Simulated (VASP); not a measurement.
# InSe in VASP: single point with PBEsol+D3(BJ)

Aim: the single point of InSe with PBEsol+D3(BJ).

All numbers are computed with VASP 6.6.1; they aren't measurements. Logs are shortened: lines on timing, memory, paths and dates and some standing lists are left out, and cuts for length are marked.

## 1. The cell of the first run

The cell holds a slab with vacuum, 4 atoms: a = 3.950 Å, b = 3.950 Å, c = 26.340 Å, α = 90.00°, β = 90.00°, γ = 120.00°.

## 2. Single point, PBEsol+D3(BJ)

The input, INCAR:

```
PREC = Accurate
ENCUT = 400
EDIFF = 1E-6
ISMEAR = 0
SIGMA = 0.04
LREAL = False
LASPH = True
NELM = 120
ALGO = Normal
ISIF = 2
LWAVE = False
LCHARG = True
LDIPOL = True
IDIPOL = 3
DIPOL = 0.5 0.5 0.608
GGA = PS
IVDW = 12
LELF = True
LVHAR = True
LVACPOTAV = True
NBANDS = 27
GGA_COMPAT = False
NELMDL = -8
```

The input, KPOINTS:

```
Automatic mesh
0
Gamma
  12 12 1
```

The input, POSCAR:

```
InSe
1.0
    3.9499754614      0.0000000000      0.0000000000
   -1.9749877307      3.4207790939      0.0000000000
    0.0000000000      0.0000000000     26.3400000000
Se In
2 2
Direct
    0.0000000000      0.0000000000      0.5056383587
    0.0000000000      0.0000000000      0.7093845581
    0.6666666667      0.3333333333      0.5553916965
    0.6666666667      0.3333333333      0.6600492943
```

Potentials or basis: VASP PAW PBE potentials, release 64 (Se, In_d).

Command:

```console
> cat potpaw_PBE.64/Se/POTCAR potpaw_PBE.64/In_d/POTCAR > POTCAR
> mpirun -np 1 vasp_std > vasp.out
```

OUTCAR:

```text
PREC = Accurate
   ENCUT = 400
   EDIFF = 1E-6
   ISMEAR = 0
   LREAL = False
   LASPH = True
   NELM = 120
   ISIF = 2
   GGA = PS
   IVDW = 12
   NELMDL = -8
 IVDW          = 12

 ion  position               nearest neighbor table
   1  0.000  0.000  0.506-   3 2.63   3 2.63   3 2.63
   2  0.000  0.000  0.709-   4 2.62   4 2.62   4 2.62
   3  0.667  0.333  0.555-   1 2.63   1 2.63   1 2.63   4 2.76
   4  0.667  0.333  0.660-   2 2.62   2 2.62   2 2.62   3 2.76

  LATTYP: Found a hexagonal cell.
 ALAT       =     3.9499754614
 C/A-ratio  =     6.6683958565

  Lattice vectors:

 A1 = (   3.9499754614,   0.0000000000,   0.0000000000)
 A2 = (  -1.9749877307,   3.4207790939,   0.0000000000)
 A3 = (   0.0000000000,   0.0000000000,  26.3400000000)

Analysis of symmetry for initial positions (statically):
=====================================================================
 Subroutine PRICEL returns:
 Original cell was already a primitive cell.

 Routine SETGRP: Setting up the symmetry group for a
 hexagonal supercell.

 Subroutine GETGRP returns: Found  6 space group operations
 (whereof  6 operations were pure point group operations)
 out of a pool of 24 trial point group operations.

The static configuration has the point symmetry C_3v.

Analysis of symmetry for dynamics (positions and initial velocities):
=====================================================================
 Subroutine PRICEL returns:
 Original cell was already a primitive cell.

 Routine SETGRP: Setting up the symmetry group for a
 hexagonal supercell.

 Subroutine GETGRP returns: Found  6 space group operations
 (whereof  6 operations were pure point group operations)
 out of a pool of 24 trial point group operations.

The dynamic configuration has the point symmetry C_3v.

 Subroutine INISYM returns: Found  6 space group operations
 (whereof  6 operations are pure point group operations),
 and found     1 'primitive' translations

----------------------------------------------------------------------------------------

                                     Primitive cell

  volume of cell :     355.9059

  direct lattice vectors                    reciprocal lattice vectors
     3.949975461  0.000000000  0.000000000     0.253166130  0.146165533  0.000000000
    -1.974987731  3.420779094  0.000000000     0.000000000  0.292331066  0.000000000
     0.000000000  0.000000000 26.340000000     0.000000000  0.000000000  0.037965072

  length of vectors
     3.949975461  3.949975461 26.340000000     0.292331066  0.292331066  0.037965072

  position of ions in fractional coordinates (direct lattice)
     0.000000000  0.000000000  0.505638359
     0.000000000  0.000000000  0.709384558
     0.666666667  0.333333333  0.555391697
     0.666666667  0.333333333  0.660049294

  ion indices of the primitive-cell ions
   primitive index   ion index
                 1           1
                 2           2
                 3           3
                 4           4

----------------------------------------------------------------------------------------

 KPOINTS: Automatic mesh

Automatic generation of k-mesh.
 Grid dimensions read from file:
 generate k-points for:   12   12    1

 Generating k-lattice:

  Cartesian coordinates                     Fractional coordinates (reciprocal lattice)
     0.021097177  0.012180461  0.000000000     0.083333333  0.000000000  0.000000000
     0.000000000  0.024360922  0.000000000     0.000000000  0.083333333  0.000000000
     0.000000000  0.000000000  0.037965072     0.000000000  0.000000000  1.000000000

  Length of vectors
     0.024360922  0.024360922  0.037965072

  Shift w.r.t. Gamma in fractional coordinates (k-lattice)
     0.000000000  0.000000000  0.000000000

 Subroutine IBZKPT returns following result:
 ===========================================

 Found     19 irreducible k-points:

 Following reciprocal coordinates:
            Coordinates               Weight
  0.000000  0.000000  0.000000      1.000000
  0.083333 -0.000000  0.000000      6.000000
  0.166667  0.000000  0.000000      6.000000
  0.250000  0.000000  0.000000      6.000000
  0.333333 -0.000000  0.000000      6.000000
  0.416667  0.000000  0.000000      6.000000
[... 11 lines left out ...]
  0.333333  0.250000  0.000000     12.000000
  0.333333  0.333333  0.000000      2.000000
   k-points           NKPTS =     19   k-points in BZ     NKDIM =     19   number of bands    NBANDS=     27
   number of dos      NEDOS =    301   number of ions     NIONS =      4
   total plane-waves  NPLWV = 141120
   dimension x,y,z NGX =    28 NGY =   28 NGZ =  180
   dimension x,y,z NGXF=    56 NGYF=   56 NGZF=  360
   ions per type =               2   2
   NGX,Y,Z   is equivalent  to a cutoff of  11.78, 11.78, 11.36 a.u.
   NGXF,Y,Z  is equivalent  to a cutoff of  23.57, 23.57, 22.72 a.u.
 SYSTEM =  unknown system
   PREC   = accura    normal or accurate (medium, high low for compatibility)
   ISTART =      0    job   : 0-new  1-cont  2-samecut
   ICHARG =      2    charge: 1-file 2-atom 10-const
   ISPIN  =      1    spin polarized calculation?
   LNONCOLLINEAR =      F non collinear calculations
   LSORBIT =      F    spin-orbit coupling
   LASPH  =      T    aspherical Exc in radial PAW
   ENCUT  =  400.0 eV  29.40 Ry    5.42 a.u.   6.44  6.44 42.95*2*pi/ulx,y,z
   NELM   =    120;   NELMIN=  2; NELMDL= -8     # of ELM steps
   EDIFF  = 0.1E-05   stopping-criterion for ELM
   LREAL  =      F    real-space projection
   EDIFFG = 0.1E-04   stopping-criterion for IOM
   NSW    =      0    number of steps for IOM
   IBRION =     -1    ionic relax: 0-MD 1-quasi-New 2-CG
   NFREE  =      0    steps in history (QN), initial steepest desc. (CG)
   ISIF   =      2    stress and relaxation
   ISYM   =      2    0-nonsym 1-usesym 2-fastsym
   POTIM  = 0.5000    time-step for ionic-motion
   TEBEG  =    0.0;   TEEND  =   0.0 temperature during run
   PSTRESS=    0.0 pullay stress
   NELECT =      38.0000    total number of electrons
   NUPDOWN=      -1.0000    fix difference up-down
   EMIN   =  10.00;   EMAX   =-10.00  energy-range for DOS
   EFERMI =   0.00;   METHOD = LEGACY
   ISMEAR =     0;   SIGMA  =   0.04  broadening in eV -4-tet -1-fermi 0-gaus
   EFERMI_NEDOS =   21; number of points for ismear=-14 and -15
   IALGO  =     38    algorithm
   IMIX   =      4    mixing-type and parameters
     AMIX     =   0.40;   BMIX     =  1.00
     AMIX_MAG =   1.60;   BMIX_MAG =  1.00
  volume/ion in A,a.u.               =      88.98       600.44
  Fermi-wavevector in a.u.,A,eV,Ry     =   0.776648  1.467652  8.206794  0.603182
  Thomas-Fermi vector in A             =   1.879170
   LORBIT       =      0    0 simple, 1 ext, 2 COOP (PROOUT), +10 PAW based schemes
   GGA     = PS    functional components
   LHFCALC =     F    Hartree Fock is set to
   AEXX    =    0.0000 exact exchange contribution
   IVDW    =    12    specifies the selected vdW correction
   LEPSILON=     F    determine dielectric tensor
   LRPA    =     F    only Hartree local field effects (RPA)
 non-spin polarized calculation
 Gauss-broadening in eV      SIGMA  =   0.04
  energy-cutoff  :      400.00
  volume of cell :      355.91
 maximum number of plane-waves:      6521
 NGX is ok and might be reduce to    28
   NGX = 13   NGY = 13   NGZ = 85

 number of electron      38.0000009 magnetization

 dipolmoment           0.000000      0.000000     -0.001841 electrons x Angstroem

 Free energy of the ion-electron system (eV)
  ---------------------------------------------------
  ext. energy  EPLUGINS =         0.00000000
  ---------------------------------------------------
  free energy    TOTEN  =       -15.54787908 eV

  energy without entropy =      -15.54787908  energy(sigma->0) =      -15.54787908

 E-fermi :  -2.8447     XC(G=0):  -3.3182

 val. band max:       -3.0546895373   @ k =   0.1667   0.0000   0.0000
 cond. band min:      -1.2120176157   @ k =   0.0000   0.0000   0.0000
 fundamental gap:      1.8426719216
 Fermi energy:        -2.8446653263

 k-point     1 :       0.0000    0.0000    0.0000
  band No.  band energies     occupation
      1     -16.9721      2.00000
      2     -16.7666      2.00000
      3     -16.7666      2.00000
      4     -16.6751      2.00000
      5     -16.6751      2.00000
      6     -16.6581      2.00000
[... 19 lines left out ...]
     26       3.2086      0.00000
     27       3.3390      0.00000

 k-point     2 :       0.0833   -0.0000    0.0000
  band No.  band energies     occupation
      1     -16.9718      2.00000
      2     -16.7992      2.00000
      3     -16.7653      2.00000
      4     -16.7094      2.00000
      5     -16.6702      2.00000
      6     -16.6643      2.00000
[... 19 lines left out ...]
     26       3.1917      0.00000
     27       3.2972      0.00000

 k-point     3 :       0.1667    0.0000    0.0000
  band No.  band energies     occupation
      1     -16.9777      2.00000
      2     -16.8657      2.00000
      3     -16.7919      2.00000
      4     -16.7629      2.00000
      5     -16.6714      2.00000
      6     -16.6562      2.00000
[... 19 lines left out ...]
     26       3.1081      0.00000
     27       3.5301      0.00000

 k-point     4 :       0.2500    0.0000    0.0000
  band No.  band energies     occupation
      1     -17.0135      2.00000
      2     -16.9064      2.00000
      3     -16.8782      2.00000
      4     -16.7620      2.00000
      5     -16.6802      2.00000
      6     -16.6361      2.00000
[... 19 lines left out ...]
     26       3.3644      0.00000
     27       3.9247      0.00000
[... 366 lines left out ...]
      4     -16.7828      2.00000
      5     -16.6739      2.00000
      6     -16.6170      2.00000
[... 19 lines left out ...]
     26       4.6097      0.00000
     27       4.7315      0.00000

 k-point    18 :       0.3333    0.2500    0.0000
  band No.  band energies     occupation
      1     -17.1210      2.00000
      2     -17.0113      2.00000
      3     -16.9055      2.00000
      4     -16.7886      2.00000
      5     -16.6693      2.00000
      6     -16.6169      2.00000
[... 19 lines left out ...]
     26       4.9152      0.00000
     27       4.9362      0.00000

 k-point    19 :       0.3333    0.3333    0.0000
  band No.  band energies     occupation
      1     -17.1238      2.00000
      2     -17.0157      2.00000
      3     -16.9046      2.00000
      4     -16.7928      2.00000
      5     -16.6622      2.00000
      6     -16.6224      2.00000
[... 19 lines left out ...]
     26       4.8590      0.00000
     27       5.1463      0.00000

------------------------ aborting loop because EDIFF is reached ----------------------------------------

 Edisp (eV)   -0.83378

 E8    (eV) :    -0.5861

  FORCE on cell =-STRESS in cart. coord.  units (eV):
  Direction    XX          YY          ZZ          XY          YZ          ZX
  --------------------------------------------------------------------------------------
  -------------------------------------------------------------------------------------
  Total      -0.04395    -0.04395    -0.13214     0.00000     0.00000     0.00000
  in kB      -0.19787    -0.19787    -0.59486     0.00000     0.00000     0.00000
  external pressure =       -0.33 kB  Pullay stress =        0.00 kB

 VOLUME and BASIS-vectors are now :
 -----------------------------------------------------------------------------
  energy-cutoff  :      400.00
  volume of cell :      355.91
      direct lattice vectors                 reciprocal lattice vectors
     3.949975461  0.000000000  0.000000000     0.253166130  0.146165533  0.000000000
    -1.974987731  3.420779094  0.000000000     0.000000000  0.292331066  0.000000000
     0.000000000  0.000000000 26.340000000     0.000000000  0.000000000  0.037965072

 POSITION                                       TOTAL-FORCE (eV/Angst)
 -----------------------------------------------------------------------------------
      0.00000      0.00000     13.31851         0.000000     -0.000000      0.050844
      0.00000      0.00000     18.68519        -0.000000      0.000000      0.029366
      1.97499      1.14026     14.62902         0.000000     -0.000000     -0.031795
      1.97499      1.14026     17.38570        -0.000000      0.000000     -0.048415
 -----------------------------------------------------------------------------------
    total drift:                                0.000000      0.000000     -0.001512

  FREE ENERGIE OF THE ION-ELECTRON SYSTEM (eV)
  ---------------------------------------------------
  free  energy   TOTEN  =       -16.3816585432 eV

  energy  without entropy=      -16.3816585432  energy(sigma->0) =      -16.38165854

 vacuum level on the upper side and lower side of the slab         2.999         3.024
```

Wall time 9.1 min (1 thread of Intel Xeon 8481C, shared host); peak memory 0.41 GiB.

Results:

```yaml
Free_energy: -16.3817 eV
Largest_force: 0.051 eV/Å
Band_gap_on_the_k_mesh: 1.84 eV (least direct gap 1.93 eV)
Dispersion_energy_per_atom: -0.208 eV
```

Forces on the atoms (eV/Å):
```
Se   0.000  0.000  0.051
Se   0.000  0.000  0.029
In   0.000  0.000 -0.032
In   0.000  0.000 -0.048
```

Caveat: the PAW data sets were made with another functional, which shifts forces and pressure a little; spin-orbit coupling is left out, which moves the levels of the heavy elements.
